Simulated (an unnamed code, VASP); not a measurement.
# One calculation of RhCl4, two programs

The input INCAR:

```
ALGO = Normal
EDIFF = 1E-7
EDIFFG = -0.08
ENCUT = 620
GGA = PE
GGA_COMPAT = F
IBRION = 2
ISIF = 3
ISMEAR = 0
ISPIN = 2
LASPH = T
LCHARG = F
LMAXMIX = 4
LORBIT = 11
LREAL = F
LWAVE = F
MAGMOM = 1 0 0 0 0
NELM = 200
NELMIN = 4
NSW = 36
PREC = Accurate
SIGMA = 0.15
```

Contents of KPOINTS:

```
k-points
0
Gamma
  3 3 3
```

POSCAR

```
RhCl4
1.0
   -2.5151484700      2.5151484700      4.7555075400
    2.5151484700     -2.5151484700      4.7555075400
    2.5151484700      2.5151484700     -4.7555075400
Rh Cl
1 4
Direct
    0.0000000000      0.0000000000      0.0000000000
    0.2450000000      0.2450000000      0.0000000000
    0.7550000000      0.7550000000      0.0000000000
    0.5000000000      0.0000000000      0.5000000000
    0.0000000000      0.5000000000      0.5000000000
```

Input for the unnamed code:

```yaml
crystal:
  lattice:
    - [-2.51514847, 2.51514847, 4.75550754]
    - [2.51514847, -2.51514847, 4.75550754]
    - [2.51514847, 2.51514847, -4.75550754]
  atoms:
    - { symbol: Rh, position: [0.0, 0.0, 0.0], spin: 1.0 }
    - { symbol: Cl, position: [0.245, 0.245, 0.0] }
    - { symbol: Cl, position: [0.755, 0.755, 0.0] }
    - { symbol: Cl, position: [0.5, 0.0, 0.5] }
    - { symbol: Cl, position: [0.0, 0.5, 0.5] }
basis:
  ecutwfc: 420
kpoints:
  mp_grid: { grid: [3, 3, 3] }
hamiltonian:
  xc: pbe
scf:
  occupations: { method: gaussian, width: 0.15 }
  lower_state_search: "off"
output:
  forces: true
  stress: true
  eigenvalues: true
  populations: true
magnetization:
  spin_polarized: true
relax:
  adjacent_minimum: "off"
  f_tol: 0.08
  max_steps: 16
  cell: { stress_tol: 0.8 }
```

Change from the starting cell: species swapped into the PbF4 type (I4/mmm, No. 139).

Alike in both runs: task relaxation of cell and atoms; functional PBE; k mesh 3 × 3 × 3; occupations gaussian, width 0.15 eV; collinear spin.

|  | VASP | unnamed code |
| --- | --- | --- |
| version | VASP 6.6.1 | unnamed code |
| potentials or method | VASP PAW PBE potentials, release 64 (Rh_sv_GW, Cl) | scalar-relativistic, plane waves, PAW |
| plane-wave cutoff (eV) | 620 | 420 |
| valence electrons in the cell | 45 | 45 |

The unnamed code gave:

```
gap on the k mesh at the Fermi level, each at its own relaxed structure (eV)  : none
net moment per atom (μB)                                                      : 0.42
size of the moment on the site where the two differ most (μB)                 : 0.93
relaxed volume (Å³/atom)                                                      : 25.49
relaxed length of the cell vector where the two differ most in proportion (Å) : 6.335
```

Question: What did VASP give for the same quantities?

Answer: gap on the k mesh at the Fermi level, each at its own relaxed structure (eV): none; net moment per atom (μB): 0.42; size of the moment on the site where the two differ most (μB): 1.01; relaxed volume (Å³/atom): 25.10; relaxed length of the cell vector where the two differ most in proportion (Å): 6.264.

Site moments also hang on the region over which each program counts them. A gap of «none» marks a metal or a gap that the smearing closes.

The k mesh is coarse, so the values compare programs but aren't converged.

How long it took:

|  | unnamed code | VASP |
| --- | --- | --- |
| wall time | 11 s | not given |
| run on | 1 thread | 1 core |
| processor | Intel Xeon 6975P-C (Granite Rapids) | Intel Xeon Platinum 8559C (Emerald Rapids) |
| launch command | `dft run input.yaml --threads 1 --pin off --max-ram 2560MiB --backend cpu --events-out ev --progress --plain --runs-dir out` | `mpirun -np 1 vasp_std > vasp.out` |

Each run was timed once on a shared host, so it is rough. The unnamed code's time covers its whole relaxation, of 5 steps. The unnamed code was a development build. These times show the scale of the cost.
